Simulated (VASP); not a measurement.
# MgI2 (P-3m1) in VASP: a series of runs

The runs below take MgI2 through single point, with LDA, r2SCAN.

All numbers are computed with VASP 6.6.1; they aren't measurements. Logs are shortened: lines on timing, memory, paths and dates and some standing lists are left out, and cuts for length are marked.

**1. The cell of the first run**

The structure is trigonal, space group P-3m1 (No. 164). Conventional cell: a = 4.221 Å, b = 4.221 Å, c = 7.015 Å, α = 90.00°, β = 90.00°, γ = 120.00°. I (site symmetry 3m) has 3 Mg at 3.00 Å within 4.0 Å. Mg (site symmetry -3m) has 6 I at 3.00 Å within 4.0 Å.

**2. Single point, LDA**

INCAR reads:

```
  PREC = Accurate
  ENCUT = 520
  EDIFF = 1E-7
  ISMEAR = -1
  SIGMA = 0.05
  LREAL = False
  LASPH = True
  NELM = 60
  ALGO = Normal
  ISIF = 2
  LWAVE = False
  LCHARG = False
  GGA = CA
  NBANDS = 15
```

KPOINTS reads:

```
regular mesh
0
Gamma
  8 8 4
```

POSCAR reads:

```
MgI2
1.0
    4.2211970848      0.0000000000      0.0000000000
   -2.1105985424      3.6556639099      0.0000000000
    0.0000000000      0.0000000000      7.0149362183
I Mg
2 1
Direct
    0.6666666667      0.3333333333      0.7500000000
    0.3333333333      0.6666666667      0.2500000000
    0.0000000000      0.0000000000      0.0000000000
```

Potentials or basis: VASP PAW LDA potentials, release 64 (I, Mg).

Run with:

```bash
> cat potpaw_LDA.64/I/POTCAR potpaw_LDA.64/Mg/POTCAR > POTCAR
> mpirun -np 1 vasp_std > vasp.out
```

OUTCAR:

```text
PREC = Accurate
   ENCUT = 520
   EDIFF = 1E-7
   ISMEAR = -1
   LREAL = False
   LASPH = True
   NELM = 60
   ISIF = 2
   GGA = CA

 ion  position               nearest neighbor table
   1  0.667  0.333  0.750-   3 3.00   3 3.00   3 3.00
   2  0.333  0.667  0.250-   3 3.00   3 3.00   3 3.00
   3  0.000  0.000  0.000-   1 3.00   2 3.00   1 3.00   2 3.00   1 3.00   2 3.00

  LATTYP: Found a hexagonal cell.
 ALAT       =     4.2211970848
 C/A-ratio  =     1.6618357488

  Lattice vectors:

 A1 = (   4.2211970848,   0.0000000000,   0.0000000000)
 A2 = (  -2.1105985424,   3.6556639099,   0.0000000000)
 A3 = (   0.0000000000,   0.0000000000,   7.0149362183)

Analysis of symmetry for initial positions (statically):
=====================================================================
 Subroutine PRICEL returns:
 Original cell was already a primitive cell.

 Routine SETGRP: Setting up the symmetry group for a
 hexagonal supercell.

 Subroutine GETGRP returns: Found 12 space group operations
 (whereof 12 operations were pure point group operations)
 out of a pool of 24 trial point group operations.

The static configuration has the point symmetry D_3d.

Analysis of symmetry for dynamics (positions and initial velocities):
=====================================================================
 Subroutine PRICEL returns:
 Original cell was already a primitive cell.

 Routine SETGRP: Setting up the symmetry group for a
 hexagonal supercell.

 Subroutine GETGRP returns: Found 12 space group operations
 (whereof 12 operations were pure point group operations)
 out of a pool of 24 trial point group operations.

The dynamic configuration has the point symmetry D_3d.

 Subroutine INISYM returns: Found 12 space group operations
 (whereof 12 operations are pure point group operations),
 and found     1 'primitive' translations

----------------------------------------------------------------------------------------

                                     Primitive cell

  volume of cell :     108.2494

  direct lattice vectors                    reciprocal lattice vectors
     4.221197085  0.000000000  0.000000000     0.236899623  0.136774061  0.000000000
    -2.110598542  3.655663910  0.000000000     0.000000000  0.273548123  0.000000000
     0.000000000  0.000000000  7.014936218     0.000000000  0.000000000  0.142552971
[... 89 lines left out ...]
   NSW    =      0    number of steps for IOM
   IBRION =     -1    ionic relax: 0-MD 1-quasi-New 2-CG
   NFREE  =      0    steps in history (QN), initial steepest desc. (CG)
   ISIF   =      2    stress and relaxation
   ISYM   =      2    0-nonsym 1-usesym 2-fastsym
   POTIM  = 0.5000    time-step for ionic-motion
   TEBEG  =    0.0;   TEEND  =   0.0 temperature during run
   PSTRESS=    0.0 pullay stress
   NELECT =      16.0000    total number of electrons
   NUPDOWN=      -1.0000    fix difference up-down
   EMIN   =  10.00;   EMAX   =-10.00  energy-range for DOS
   EFERMI =   0.00;   METHOD = LEGACY
   ISMEAR =    -1;   SIGMA  =   0.05  broadening in eV -4-tet -1-fermi 0-gaus
   EFERMI_NEDOS =   21; number of points for ismear=-14 and -15
   IALGO  =     38    algorithm
   IMIX   =      4    mixing-type and parameters
     AMIX     =   0.40;   BMIX     =  1.00
     AMIX_MAG =   1.60;   BMIX_MAG =  1.00
  volume/ion in A,a.u.               =      36.08       243.50
  Fermi-wavevector in a.u.,A,eV,Ry     =   0.865578  1.635706 10.193832  0.749226
  Thomas-Fermi vector in A             =   1.983842
   LORBIT       =      0    0 simple, 1 ext, 2 COOP (PROOUT), +10 PAW based schemes
   GGA     = CA    functional components
   LHFCALC =     F    Hartree Fock is set to
   AEXX    =    0.0000 exact exchange contribution
   IVDW    =     0    specifies the selected vdW correction
   LEPSILON=     F    determine dielectric tensor
   LRPA    =     F    only Hartree local field effects (RPA)
 non-spin polarized calculation
  energy-cutoff  :      520.00
  volume of cell :      108.25
 maximum number of plane-waves:      2949
 NGX is ok and might be reduce to    32

 number of electron      15.9999997 magnetization

 Free energy of the ion-electron system (eV)
  ---------------------------------------------------
  ext. energy  EPLUGINS =         0.00000000
  ---------------------------------------------------
  free energy    TOTEN  =        -8.93966268 eV

  energy without entropy =       -8.93966268  energy(sigma->0) =       -8.93966268

 E-fermi :   2.7573     XC(G=0):  -8.3641

 val. band max:        1.6544472249   @ k =   0.0000   0.0000   0.0000
 cond. band min:       4.8001440387   @ k =   0.0000   0.0000   0.0000
 fundamental gap:      3.1456968138
 Fermi energy:         2.7573404325

 k-point     1 :       0.0000    0.0000    0.0000
  band No.  band energies     occupation
      1     -10.1872      2.00000
      2      -9.6068      2.00000
      3      -1.7163      2.00000
      4       1.3314      2.00000
      5       1.3314      2.00000
      6       1.6354      2.00000
      7       1.6544      2.00000
      8       1.6544      2.00000
      9       4.8001      0.00000
     10       6.3164      0.00000
     11       8.2698      0.00000
     12       8.2698      0.00000
     13       9.0353      0.00000
     14       9.8446      0.00000
[... 401 lines left out ...]
      2      -9.4185      2.00000
      3      -1.3675      2.00000
      4      -0.8390      2.00000
      5      -0.2232      2.00000
      6       0.1926      2.00000
      7       0.5640      2.00000
      8       1.1546      2.00000
      9       5.6397      0.00000
     10       7.2662      0.00000
     11       8.1208      0.00000
     12       8.6956      0.00000
     13       9.0601      0.00000
     14       9.1918      0.00000
     15      10.3032      0.00000

 [... further k-points ...]
[... 5 lines left out ...]
  --------------------------------------------------------------------------------------
  -------------------------------------------------------------------------------------
  Total       -2.2080392     -2.2080392     -2.5286485     -0.0000000      0.0000000     -0.0000000
  in kB      -32.6807299    -32.6807299    -37.4260007     -0.0000000      0.0000000     -0.0000000
  external PRESSURE =     -34.2624868 kB  Pullay stress =       0.0000000 kB

 VOLUME and BASIS-vectors are now :
 -----------------------------------------------------------------------------
  energy-cutoff  :      520.00
  volume of cell :      108.25
      direct lattice vectors                 reciprocal lattice vectors
     4.221197085  0.000000000  0.000000000     0.236899623  0.136774061  0.000000000
    -2.110598542  3.655663910  0.000000000     0.000000000  0.273548123  0.000000000
     0.000000000  0.000000000  7.014936218     0.000000000  0.000000000  0.142552971

 POSITION                                       TOTAL-FORCE (eV/Angst)
 -----------------------------------------------------------------------------------
      2.11060      1.21855      5.26120        -0.000000     -0.000000      0.602200
     -0.00000      2.43711      1.75373         0.000000      0.000000     -0.602200
      0.00000      0.00000      0.00000         0.000000      0.000000      0.000000
 -----------------------------------------------------------------------------------
    total drift:                                0.000000     -0.000000      0.000000

  FREE ENERGIE OF THE ION-ELECTRON SYSTEM (eV)
  ---------------------------------------------------
  free  energy   TOTEN  =        -8.9396626829 eV

  energy  without entropy=       -8.9396626828  energy(sigma->0) =       -8.93966268
```

OSZICAR:

```text
N       E                     dE             d eps       ncg     rms          rms(c)
DAV:   1     0.744350500505E+02    0.74435E+02   -0.57255E+03  1050   0.836E+02
DAV:   2    -0.281659391804E+01   -0.77252E+02   -0.70691E+02  1440   0.128E+02
DAV:   3    -0.904764540326E+01   -0.62311E+01   -0.62087E+01  1400   0.420E+01
DAV:   4    -0.916598868179E+01   -0.11834E+00   -0.11833E+00  1466   0.694E+00
DAV:   5    -0.916728189795E+01   -0.12932E-02   -0.12932E-02  1428   0.678E-01    0.373E+00
DAV:   6    -0.898761055337E+01    0.17967E+00   -0.12064E-01  1148   0.183E+00    0.256E+00
DAV:   7    -0.894305305349E+01    0.44557E-01   -0.94006E-02  1232   0.151E+00    0.711E-01
DAV:   8    -0.893982406911E+01    0.32290E-02   -0.83868E-03  1190   0.510E-01    0.248E-01
DAV:   9    -0.893969339678E+01    0.13067E-03   -0.11645E-03  1393   0.188E-01    0.114E-01
DAV:  10    -0.893966486741E+01    0.28529E-04   -0.59297E-05  1302   0.474E-02    0.425E-02
DAV:  11    -0.893966402739E+01    0.84002E-06   -0.66176E-06  1407   0.152E-02    0.260E-02
DAV:  12    -0.893966268065E+01    0.13467E-05   -0.18195E-06  1218   0.880E-03    0.102E-02
DAV:  13    -0.893966268287E+01   -0.22286E-08   -0.14389E-07  1353   0.210E-03
   1 F= -.89396627E+01 E0= -.89396627E+01  d E =-.329072E-10
```

It took 43 s on 1 thread of Intel Xeon Platinum 8259CL at 2.50GHz (Skylake/Cascade Lake), shared host; peak memory 0.22 GiB.

What came out:

| Property | Result |
| --- | --- |
| Free energy | -8.9397 eV |
| Pressure | -3.4 GPa |
| Largest force | 0.602 eV/Å |
| Band gap on the k mesh | 3.15 eV |

Forces in eV/Å, atoms in the order of the input:
```
I    0.000  0.000  0.602
I    0.000  0.000 -0.602
Mg   0.000  0.000  0.000
```

Caveat: the cell stands under tension; spin-orbit coupling is left out, which moves the levels of the heavy elements.

**3. Single point, r2SCAN**

This run uses another cell than the first one, of 32.00 Å³/atom.

POSCAR reads:

```
MgI2
1.0
    4.0554864901      0.0000000000      0.0000000000
   -2.0277432450      3.5121543251      0.0000000000
    0.0000000000      0.0000000000      6.7395524280
I Mg
2 1
Direct
    0.6666666667      0.3333333333      0.7500000000
    0.3333333333      0.6666666667      0.2500000000
    0.0000000000      0.0000000000      0.0000000000
```

INCAR.step1 reads:

```
PREC = Accurate
ENCUT = 520
ISMEAR = -1
SIGMA = 0.05
LREAL = F
LASPH = T
NELM = 80
NBANDS = 15
GGA = PE
ALGO = Normal
EDIFF = 1E-4
LWAVE = T
LCHARG = F
```

INCAR.step2 reads:

```
PREC = Accurate
ENCUT = 520
EDIFF = 1E-6
ISMEAR = -1
SIGMA = 0.05
LREAL = F
LASPH = T
NELM = 80
ALGO = Normal
ISIF = 2
LWAVE = F
LCHARG = T
METAGGA = R2SCAN
LMIXTAU = T
LELF = T
LVHAR = T
NBANDS = 15
ISTART = 1
```

KPOINTS reads:

```
Automatic mesh
0
Gamma
  8 8 4
```

Potentials or basis: VASP PAW PBE potentials, release 64 (I, Mg).

Run with:

```bash
> cat potpaw_PBE.64/I/POTCAR potpaw_PBE.64/Mg/POTCAR > POTCAR
> cp INCAR.step1 INCAR
> mpirun -np 1 vasp_std > vasp.out
> cp INCAR.step2 INCAR
> mpirun -np 1 vasp_std > vasp.out
```

Run time: 3.6 min. Hardware: 1 thread of Intel Xeon Platinum 8259CL at 2.50GHz (Skylake/Cascade Lake), shared host; peak memory 0.24 GiB.

Results (log left out):

* Free energy: -56.8624 eV
* Pressure: 2.3 GPa
* Largest force: 0.033 eV/Å
* Band gap on the k mesh: 4.13 eV (least direct gap 4.74 eV)

Forces in eV/Å, atoms in the order of the input:
```
I    0.000  0.000  0.033
I    0.000  0.000 -0.033
Mg   0.000  0.000  0.000
```

Stress tensor (GPa, compression positive):
```
2.61 0.00 0.00
0.00 2.61 0.00
0.00 0.00 1.72
```

Levels at points of the mesh, in eV from the valence-band top:
```
           k point  band 6  band 7  band 8  band 9  band 10  band 11
(0.00, 0.00, 0.00)   -0.02    0.00    0.00    4.74     5.54     7.47
(0.50, 0.00, 0.00)   -1.47   -1.10   -0.48    4.26     5.80     5.96
(0.00, 0.00, 0.50)   -0.30   -0.14   -0.14    5.70     5.76     7.24
(0.50, 0.00, 0.50)   -1.23   -0.97   -0.81    4.17     5.62     6.05
```

Caveat: the PAW data sets were made with another functional, which shifts forces and pressure a little; spin-orbit coupling is left out, which moves the levels of the heavy elements. A k mesh can miss the band edges.

(Part 1 of 2 ends here.)
